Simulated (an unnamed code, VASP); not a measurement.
## One calculation of PbI2, two programs

INCAR

```
SYSTEM = PbI2
PREC = Accurate
ENCUT = 500
EDIFF = 1E-6
ISMEAR = -1
SIGMA = 0.05
LREAL = .False.
LASPH = .True.
NELM = 120
ALGO = Normal
ISIF = 2
LWAVE = .False.
LCHARG = .True.
GGA = PE
LELF = .True.
LVHAR = .True.
NBANDS = 21
GGA_COMPAT = .False.
```

KPOINTS

```
regular mesh
0
Gamma
  7 7 4
  0 0 0
```

The input POSCAR:

```
PbI2
1.0
    4.4620147252      0.0000000000      0.0000000000
   -2.2310073626      3.8642181040      0.0000000000
    0.0000000000      0.0000000000      6.8345722805
Pb I
1 2
Direct
    0.0000000000      0.0000000000      0.0000000000
    0.6666666667      0.3333333333      0.7350000000
    0.3333333333      0.6666666667      0.2650000000
```

Contents of input.yaml:

```yaml
crystal:
  lattice:
    - [4.4620147252, 0.0, 0.0]
    - [-2.2310073626, 3.864218104, 0.0]
    - [0.0, 0.0, 6.8345722805]
  atoms:
    - { symbol: Pb, position: [0.0, 0.0, 0.0] }
    - { symbol: I, position: [0.6666666667, 0.3333333333, 0.735] }
    - { symbol: I, position: [0.3333333333, 0.6666666667, 0.265] }
kpoints:
  mp_grid: { grid: [7, 7, 4] }
scf:
  occupations: { method: fermi_dirac, width: 0.05 }
hamiltonian:
  xc: pbe
  pseudopotentials: { kind: all_electron, lapw: { basis_error: 0.001 } }
output:
  forces: true
  stress: true
  eigenvalues: true
```

Change from the starting cell: volume scaled by 0.94.

Alike in both runs: task single point; functional PBE; k mesh 7 × 7 × 4; occupations fermi-dirac, width 0.05 eV; no spin polarisation.

```csv
,VASP,unnamed code
version,VASP 6.6.1,unnamed code
potentials or method,"VASP PAW PBE potentials, release 64 (Pb_d, I), cutoff 500 eV","all-electron LAPW, scalar-relativistic"
```

|  | VASP | unnamed code | unnamed code less VASP |
| --- | --- | --- | --- |
| gap on the k mesh at the Fermi level (eV) | 2.15 | 2.15 | -0.001 |
| least direct gap on the mesh (eV) | 2.15 | 2.15 | -0.001 |
| pressure (GPa) | 4.0 | 4.1 | +0.02 |
| traceless stress, the component that is largest in VASP (GPa) | 0.06 | 0.06 | -0.001 |
| rms of the force components (eV/Å) | 0.244 | 0.245 | +0.0003 |

Atom by atom the forces differ by 0.000 eV/Å (rms over components). The unnamed code ran all-electron here, and VASP with PAW potentials.

Neither program's run includes spin-orbit coupling.

Run times:

|  | VASP | unnamed code |
| --- | --- | --- |
| wall time | not given | 13 s |
| run on | 1 core | 2 threads |
| processor | Intel Xeon Platinum 8488C (Sapphire Rapids) | Arm Neoverse V1 |
| launch command | `mpirun -np 1 vasp_std > vasp.out` | `dft run input.yaml --threads 2 --pin off --max-ram 6144MiB --backend cpu --events-out ev --progress --plain --runs-dir out` |

Each time is that of a single run on a shared host, so it is rough. A run may also have computed things that aren't shown. The unnamed code was a development build. These times show the scale of the cost.
